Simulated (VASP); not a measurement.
The system is Ni.

```
Ni
1.0
     3.95407    0.00000    0.00000
    -1.97704    3.42433    0.00000
     0.00000    0.00000    2.42385
Ni
3
Cartesian
  0.0000 0.0000 0.0000
  0.0000 2.2829 1.2119
  1.9770 1.1414 1.2119
```

| Quantity | Value |
| --- | --- |
| Program | VASP 6.6.1 |
| Task | relaxation of cell and atoms |
| Functional | revPBE |
| Potentials or basis | VASP PAW PBE potentials, release 64 (Ni) |
| Cutoff | 600 eV |
| k mesh | 9 × 9 × 13 |
| Occupations | fermi-dirac, width 0.1 eV |
| Spin | no spin polarisation |

At the start: pressure 6.3 GPa; volume 10.94 Å³/atom.

Task: How do energy, volume and symmetry change on relaxing?

Result: Over 8 steps the energy falls by 9.5 meV/atom and the volume is 11.30 Å³/atom (+3.3 %); space group P6/mmm (No. 191, to 0.05 Å).

Step by step:
| step | energy change (eV) | largest force (eV/Å) | pressure (GPa) | volume (Å³) |
| --- | --- | --- | --- | --- |
| 1 | 0.0000 | 0.0000 | 6.28 | 32.82 |
| 2 | -0.0136 | 0.0000 | -4.71 | 34.89 |
| 3 | -0.0274 | 0.0000 | -0.37 | 34.00 |
| 4 | -0.0274 | 0.0000 | -0.57 | 34.03 |
| 5 | -0.0286 | 0.0000 | -0.15 | 33.93 |
| 6 | -0.0286 | 0.0000 | -0.21 | 33.93 |
| 7 | -0.0286 | 0.0000 | 0.14 | 33.87 |
| 8 | -0.0286 | 0.0000 | 0.03 | 33.90 |

Final structure:
```xyz
3
Lattice="4.0225 0.0000 0.0000 -2.0113 3.4836 0.0000 0.0000 0.0000 2.4195" Properties=species:S:1:pos:R:3 pbc="T T T"
Ni    0.0000    0.0000    0.0000
Ni    0.0000    2.3224    1.2097
Ni    2.0113    1.1612    1.2097
```

Caveat: the PAW data sets were made with another functional, which shifts forces and pressure a little; the run has no spin polarisation.

Cost: the revPBE cell relaxation behind this (3 atoms in its input) took 5.6 min (wall time) on one MPI rank of AMD EPYC 7R13 (Zen 3). Command: `mpirun -np 1 vasp_std > vasp.out`. The host was shared, so the time is rough.
